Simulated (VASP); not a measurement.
# TiC in VASP: further runs, part 3 of 3

VASP 6.6.1.

### Step 4. Relaxation of the atoms, r2SCAN (atoms moved at random)

Contents of POSCAR:

```
TiC
1.0
    0.0000000000      2.1657188437      2.1657188437
    2.1657188437      0.0000000000      2.1657188437
    2.1657188437      2.1657188437      0.0000000000
Ti C
1 1
Direct
    0.0025170000     -0.0024510000      0.0038590000
    0.4979050000      0.5002720000      0.4943410000
```

Contents of INCAR.step1:

```
  PREC = Accurate
  ENCUT = 520
  ISMEAR = -1
  SIGMA = 0.05
  LREAL = F
  LASPH = T
  NELM = 100
  GGA = PE
  ALGO = Normal
  EDIFF = 1E-4
  LWAVE = T
  LCHARG = F
```

Contents of INCAR.step2:

```
  PREC = Accurate
  ENCUT = 520
  EDIFF = 1E-7
  ISMEAR = -1
  SIGMA = 0.05
  LREAL = F
  LASPH = T
  NELM = 100
  ALGO = Normal
  ISIF = 2
  LWAVE = F
  LCHARG = F
  METAGGA = R2SCAN
  LMIXTAU = T
  IBRION = 2
  NSW = 60
  EDIFFG = -0.01
  ISTART = 1
```

Contents of KPOINTS:

```
Automatic mesh
0
Gamma
  8 8 8
```

Potentials or basis: VASP PAW PBE potentials, release 64 (Ti_sv, C).

Started as:

```sh
cat potpaw_PBE.64/Ti_sv/POTCAR potpaw_PBE.64/C/POTCAR > POTCAR
cp INCAR.step1 INCAR
mpirun -np 1 vasp_std > vasp.out
cp INCAR.step2 INCAR
mpirun -np 1 vasp_std > vasp.out
```

OUTCAR:

```text
PREC = Accurate
   ENCUT = 520
   EDIFF = 1E-7
   ISMEAR = -1
   LREAL = F
   LASPH = T
   NELM = 100
   ISIF = 2
   METAGGA = R2SCAN
   IBRION = 2
   NSW = 60
   EDIFFG = -0.01
   ISTART = 1

 ion  position               nearest neighbor table
   1  0.003  0.998  0.004-   2 2.14   2 2.15   2 2.16   2 2.17   2 2.18   2 2.20
   2  0.498  0.500  0.494-   1 2.14   1 2.15   1 2.16   1 2.17   1 2.18   1 2.20

  LATTYP: Found a face centered cubic cell.
 ALAT       =     4.3314376874

  Lattice vectors:

 A1 = (   0.0000000000,   2.1657188437,   2.1657188437)
 A2 = (   2.1657188437,   0.0000000000,   2.1657188437)
 A3 = (   2.1657188437,   2.1657188437,   0.0000000000)

Analysis of symmetry for initial positions (statically):
=====================================================================
 Subroutine PRICEL returns:
 Original cell was already a primitive cell.

 Routine SETGRP: Setting up the symmetry group for a
 face centered cubic supercell.

 Subroutine GETGRP returns: Found  1 space group operations
 (whereof  1 operations were pure point group operations)
 out of a pool of 48 trial point group operations.

The static configuration has the point symmetry C_1 .

Analysis of symmetry for dynamics (positions and initial velocities):
=====================================================================
 Subroutine PRICEL returns:
 Original cell was already a primitive cell.

 Routine SETGRP: Setting up the symmetry group for a
 face centered cubic supercell.

 Subroutine GETGRP returns: Found  1 space group operations
 (whereof  1 operations were pure point group operations)
 out of a pool of 48 trial point group operations.

The dynamic configuration has the point symmetry C_1 .

 Subroutine INISYM returns: Found  1 space group operations
 (whereof  1 operations are pure point group operations),
 and found     1 'primitive' translations

----------------------------------------------------------------------------------------

                                     Primitive cell

  volume of cell :      20.3159

  direct lattice vectors                    reciprocal lattice vectors
     0.000000000  2.165718844  2.165718844    -0.230870227  0.230870227  0.230870227
     2.165718844  0.000000000  2.165718844     0.230870227 -0.230870227  0.230870227
     2.165718844  2.165718844  0.000000000     0.230870227  0.230870227 -0.230870227

  length of vectors
     3.062788961  3.062788961  3.062788961     0.399878962  0.399878962  0.399878962

  position of ions in fractional coordinates (direct lattice)
     0.002517000  0.997549000  0.003859000
     0.497905000  0.500272000  0.494341000

  ion indices of the primitive-cell ions
   primitive index   ion index
                 1           1
                 2           2

----------------------------------------------------------------------------------------

 KPOINTS: Automatic mesh

[... 106 lines left out ...]

 number of electron      16.0000000 magnetization

 Free energy of the ion-electron system (eV)
  ---------------------------------------------------
  ext. energy  EPLUGINS =         0.00000000
  ---------------------------------------------------
  free energy    TOTEN  =       -24.86332557 eV

  energy without entropy =      -24.86130957  energy(sigma->0) =      -24.86231757

------------------------ aborting loop because EDIFF is reached ----------------------------------------

  FORCE on cell =-STRESS in cart. coord.  units (eV):
  Direction    XX          YY          ZZ          XY          YZ          ZX
  --------------------------------------------------------------------------------------
  -------------------------------------------------------------------------------------
  Total        0.0497004      0.0793094      0.0423766     -0.0104856     -0.0028583     -0.0012581
  in kB        3.9195305      6.2545903      3.3419579     -0.8269309     -0.2254141     -0.0992181
  external PRESSURE =       4.5053596 kB  Pullay stress =       0.0000000 kB

 VOLUME and BASIS-vectors are now :
 -----------------------------------------------------------------------------
  energy-cutoff  :      520.00
  volume of cell :       20.32
      direct lattice vectors                 reciprocal lattice vectors
     0.000000000  2.165718844  2.165718844    -0.230870227  0.230870227  0.230870227
     2.165718844  0.000000000  2.165718844     0.230870227 -0.230870227  0.230870227
     2.165718844  2.165718844  0.000000000     0.230870227  0.230870227 -0.230870227

 POSITION                                       TOTAL-FORCE (eV/Angst)
 -----------------------------------------------------------------------------------
      2.16877      0.01381      2.16586        -0.153919     -0.316517     -0.042957
      2.15405      2.14893      2.16177         0.153919      0.316517      0.042957
 -----------------------------------------------------------------------------------
    total drift:                               -0.000056      0.001095     -0.000096

  FREE ENERGIE OF THE ION-ELECTRON SYSTEM (eV)
  ---------------------------------------------------
  free  energy   TOTEN  =       -24.8633255730 eV

  energy  without entropy=      -24.8613095672  energy(sigma->0) =      -24.86231757

--------------------------------------- Ionic step        2  -------------------------------------------

 number of electron      16.0000000 magnetization

 Free energy of the ion-electron system (eV)
  ---------------------------------------------------
  ext. energy  EPLUGINS =         0.00000000
  ---------------------------------------------------
  free energy    TOTEN  =       -24.86947363 eV

  energy without entropy =      -24.86784700  energy(sigma->0) =      -24.86866032

 E-fermi :   9.4111     XC(G=0): -13.5887

 val. band max:        9.3457372029   @ k =   0.5000   0.0000   0.5000
 cond. band min:       9.5118649450   @ k =   0.0000   0.1250   0.1250
 fundamental gap:      0.1661277420
 Fermi energy:         9.4110536627

 k-point     1 :       0.0000    0.0000    0.0000
  band No.  band energies     occupation
      1     -49.4918      2.00000
      2     -24.4697      2.00000
      3     -24.4696      2.00000
      4     -24.4696      2.00000
      5      -3.7149      2.00000
      6      10.3527      0.00000
      7      10.3527      0.00000
      8      10.3528      0.00000
      9      11.1581      0.00000
     10      11.1582      0.00000
     11      11.1582      0.00000
     12      11.2031      0.00000
[... 331 lines left out ...]
 k-point    24 :       0.1250    0.1250   -0.1250
  band No.  band energies     occupation
      1     -49.4559      2.00000
      2     -24.6766      2.00000
      3     -24.5196      2.00000
      4     -24.5088      2.00000
      5      -2.5356      2.00000
      6       6.5692      2.00000
      7       8.0903      2.00000
      8       8.4992      2.00000
      9      10.4093      0.00000
     10      11.6877      0.00000
     11      12.8996      0.00000
     12      13.8935      0.00000

 [... further k-points ...]

------------------------ aborting loop because EDIFF is reached ----------------------------------------

  FORCE on cell =-STRESS in cart. coord.  units (eV):
  Direction    XX          YY          ZZ          XY          YZ          ZX
  --------------------------------------------------------------------------------------
  -------------------------------------------------------------------------------------
  Total        0.0418111      0.0418768      0.0420374      0.0000554      0.0000401      0.0000628
  in kB        3.2973533      3.3025413      3.3152034      0.0043662      0.0031588      0.0049531
  external PRESSURE =       3.3050327 kB  Pullay stress =       0.0000000 kB

 VOLUME and BASIS-vectors are now :
 -----------------------------------------------------------------------------
  energy-cutoff  :      520.00
  volume of cell :       20.32
      direct lattice vectors                 reciprocal lattice vectors
     0.000000000  2.165718844  2.165718844    -0.230870227  0.230870227  0.230870227
     2.165718844  0.000000000  2.165718844     0.230870227 -0.230870227  0.230870227
     2.165718844  2.165718844  0.000000000     0.230870227  0.230870227 -0.230870227

 POSITION                                       TOTAL-FORCE (eV/Angst)
 -----------------------------------------------------------------------------------
      4.32706      2.16426      2.16379         0.001164     -0.000856      0.000453
      2.16148      2.16420      2.16384        -0.001164      0.000856     -0.000453
 -----------------------------------------------------------------------------------
    total drift:                               -0.000720     -0.000383     -0.000322

  FREE ENERGIE OF THE ION-ELECTRON SYSTEM (eV)
  ---------------------------------------------------
  free  energy   TOTEN  =       -24.8694736287 eV

  energy  without entropy=      -24.8678470015  energy(sigma->0) =      -24.86866032

 reached required accuracy - stopping structural energy minimisation
```

OUTCAR.step1:

```text
PREC = Accurate
   ENCUT = 520
   ISMEAR = -1
   LREAL = F
   LASPH = T
   NELM = 100
[... 578 lines left out ...]
 -----------------------------------------------------------------------------------
      2.16877      0.01381      2.16586        -0.144985     -0.297572     -0.040472
      2.15405      2.14893      2.16177         0.144985      0.297572      0.040472
 -----------------------------------------------------------------------------------
    total drift:                                0.000051      0.000091      0.000010

  FREE ENERGIE OF THE ION-ELECTRON SYSTEM (eV)
  ---------------------------------------------------
  free  energy   TOTEN  =       -18.7026603076 eV

  energy  without entropy=      -18.6998707205  energy(sigma->0) =      -18.70126551
```

OSZICAR.step1:

```text
N       E                     dE             d eps       ncg     rms          rms(c)
DAV:   1     0.118797484131E+03    0.11880E+03   -0.85118E+03  6240   0.159E+03
DAV:   2    -0.142227594084E+02   -0.13302E+03   -0.12651E+03  6456   0.382E+02
DAV:   3    -0.238209279567E+02   -0.95982E+01   -0.92665E+01  7980   0.983E+01
DAV:   4    -0.243016802704E+02   -0.48075E+00   -0.47989E+00  8256   0.208E+01
DAV:   5    -0.243165652842E+02   -0.14885E-01   -0.14884E-01  8344   0.329E+00    0.183E+01
DAV:   6    -0.193710625101E+02    0.49455E+01   -0.31965E+01  7256   0.704E+01    0.719E+00
DAV:   7    -0.187444468414E+02    0.62662E+00   -0.48910E+00  7736   0.284E+01    0.488E+00
DAV:   8    -0.187088774133E+02    0.35569E-01   -0.12782E-01  6732   0.474E+00    0.314E+00
DAV:   9    -0.187084356638E+02    0.44175E-03   -0.17771E-01  6824   0.542E+00    0.881E-01
DAV:  10    -0.187045312761E+02    0.39044E-02   -0.17681E-02  8936   0.192E+00    0.629E-01
DAV:  11    -0.187026627321E+02    0.18685E-02   -0.82950E-03  6640   0.143E+00    0.133E-01
DAV:  12    -0.187026603076E+02    0.24245E-05   -0.47193E-04  7016   0.302E-01
   1 F= -.18702660E+02 E0= -.18701266E+02  d E =-.278959E-02
```

Run time: 12 min. Hardware: 1 thread of Oxide Virtual Turin-like, shared host; peak memory 0.17 GiB.

Results:

| Property | Result |
| --- | --- |
| Free energy | -24.8695 eV |
| Energy gained by relaxing | 3.1 meV/atom |
| Ionic steps | 2 |
| Pressure after relaxing | 0.3 GPa |
| Band gap on the k mesh | zero (bands 8 and 9 overlap by 1.31 eV) |

The path:
```
step  energy change (eV)  largest force (eV/Å)  pressure (GPa)
   1              0.0000                0.3546            0.45
   2             -0.0061                0.0015            0.33
```

Final structure:
```
Ti C
1.0
     0.00000    2.16572    2.16572
     2.16572    0.00000    2.16572
     2.16572    2.16572    0.00000
Ti C
1 1
Cartesian
  4.3271 2.1643 2.1638
  2.1615 2.1642 2.1638
```

Caveat: the cell differs from its parent crystal (atoms moved at random); the PAW data sets were made with another functional, which shifts forces and pressure a little.

### Step 5. Summary

```tsv
task	level	potentials or basis	U	cell	k mesh	cutoff (eV)	grid for exact exchange (PRECFOCK)	share of exact exchange	screening parameter	gap on the mesh (eV)	pressure (GPa)
single point	r2SCAN+U	VASP PAW PBE potentials, release 64 (Ti_sv, C_h)	Ti d U = 1.0 eV	as given, atomic positions A	11 × 11 × 11	1430	-	-	-	none	3.1
single point	HSE06	VASP PAW PBE potentials, release 64 (Ti_sv, C)	-	as given, atomic positions A	8 × 8 × 8	520	Normal	0.25	0.2079 1/Å	none	-4.9
relaxation of the atoms	r2SCAN	VASP PAW PBE potentials, release 64 (Ti_sv, C)	-	atoms relaxed, atomic positions B	8 × 8 × 8	520	-	-	-	none	0.3
```

Alike in all rows: no spin polarisation; smearing fermi-dirac 0.05 eV.

Caveats: the PAW data sets were made with another functional, which shifts forces and pressure a little; the cell stands under pressure (at least some runs); U without spin polarisation on a metal has little footing (at least some runs); the U is typed as a test and isn't derived for this compound (at least some runs); the cell stands under tension (at least some runs).

Absolute energies hang on the potentials; compare differences alone.

The gap in the log of VASP goes by the Fermi energy; the results here count the filled bands.